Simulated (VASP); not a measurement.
Wanted: the native input for a VASP 6.6.1 run.

```yaml
Task: single point
Functional: BHLYP
Potentials_or_basis: VASP PAW PBE potentials, release 64 (Re)
Cutoff: 520 eV
k_mesh: 6 × 6 × 3
Occupations: fermi-dirac, width 0.05 eV
Spin: no spin polarisation
Dipole_correction: no
Grid_for_exact_exchange_PRECFOCK: Normal
Further_INCAR_settings: ALGO = Normal; EDIFF = 1e-06; NBANDS = 14
Share_of_exact_exchange: 0.5
```

Crystal: Re.

```
Re
1.0
     2.76080    0.00000    0.00000
    -1.38040    2.39092    0.00000
     0.00000    0.00000    4.45820
Re
2
Cartesian
  1.3804 0.7970 3.3436
  0.0000 1.5939 1.1145
```

The input as run:

POSCAR

```
Re
1.0
    2.7608000000      0.0000000000      0.0000000000
   -1.3804000000      2.3909229348      0.0000000000
    0.0000000000      0.0000000000      4.4582000000
Re
2
Direct
    0.6666666667      0.3333333333      0.7500000000
    0.3333333333      0.6666666667      0.2500000000
```

INCAR.step1

```
SYSTEM = Re
PREC = Accurate
ENCUT = 520
EDIFF = 1E-5
ISMEAR = -1
SIGMA = 0.05
LREAL = .False.
LASPH = .True.
NELM = 80
ALGO = Normal
ISIF = 2
LWAVE = .True.
GGA = PE
NBANDS = 14
```

INCAR.step2

```
SYSTEM = Re
PREC = Accurate
ENCUT = 520
EDIFF = 1E-6
ISMEAR = -1
SIGMA = 0.05
LREAL = .False.
LASPH = .True.
NELM = 80
ALGO = Normal
ISIF = 2
LWAVE = .False.
LCHARG = .True.
GGA = B5
LHFCALC = .True.
AEXX = 0.5
ALDAX = 0.5
AGGAX = 0.5
AGGAC = 1.0
ALDAC = 0.0
PRECFOCK = Normal
LELF = .True.
LVHAR = .True.
ISTART = 1
NBANDS = 14
```

KPOINTS

```
regular mesh
0
Gamma
  6 6 3
  0 0 0
```

Potentials or basis: VASP PAW PBE potentials, release 64 (Re).

Command:

```sh
$ cat potpaw_PBE.64/Re/POTCAR > POTCAR
$ cp INCAR.step1 INCAR
$ mpirun -np 1 vasp_std > vasp.out
$ cp INCAR.step2 INCAR
$ mpirun -np 1 vasp_std > vasp.out
```

It gave:

The pressure is -9.2 GPa. The band gap on the k mesh is zero (bands 7 and 8 overlap by 4.98 eV).

Caveat: the k points lie up to 0.47 Å⁻¹ apart, too coarse for converged energies and pressures of a metal; the PAW data sets were made with another functional, which shifts forces and pressure a little; spin-orbit coupling is left out, which moves the levels of the heavy elements.

It took 17 min on 1 thread of AMD EPYC 9R14 (Zen 4) (shared host), peak memory 0.15 GiB.
